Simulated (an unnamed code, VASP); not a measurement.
# HgPd: VASP beside the unnamed code

```
CELL_PARAMETERS angstrom
3.05002 0.00000 0.00000
0.00000 3.05002 0.00000
0.00000 0.00000 3.71645
ATOMIC_POSITIONS crystal
Hg 0.00000 0.00000 0.00000
Pd 0.50000 0.50000 0.50000
```

Change from the starting cell: volume scaled by 1.02.

Alike in both runs: task single point; functional PBEsol; k mesh 11 × 11 × 9; occupations fermi-dirac, width 0.05 eV; no spin polarisation.

```csv
,VASP,unnamed code
version,VASP 6.6.1,unnamed code
potentials or method,"VASP PAW PBE potentials, release 64 (Hg, Pd), cutoff 520 eV","all-electron LAPW, scalar-relativistic"
```

|  | VASP | unnamed code | unnamed code less VASP |
| --- | --- | --- | --- |
| pressure (GPa) | -1.8 | -2.7 | -0.93 |
| traceless stress, the component that is largest in VASP (GPa) | 0.54 | 0.48 | -0.062 |

VASP's potentials were made for PBE, not for PBEsol. The unnamed code ran all-electron here, and VASP with PAW potentials.

Spin-orbit coupling is off throughout.

Time and hardware:

- unnamed code: 40 s of wall time on 1 thread of an Intel Xeon Platinum 8488C (Sapphire Rapids), started by `dft run input.yaml --threads 1 --pin off --max-ram 3072MiB --backend cpu --events-out ev --progress --plain --runs-dir out`.

Each time is that of a single run on a host shared with other jobs, which can slow it. A run may also have computed things that aren't shown. The unnamed code was a development build.
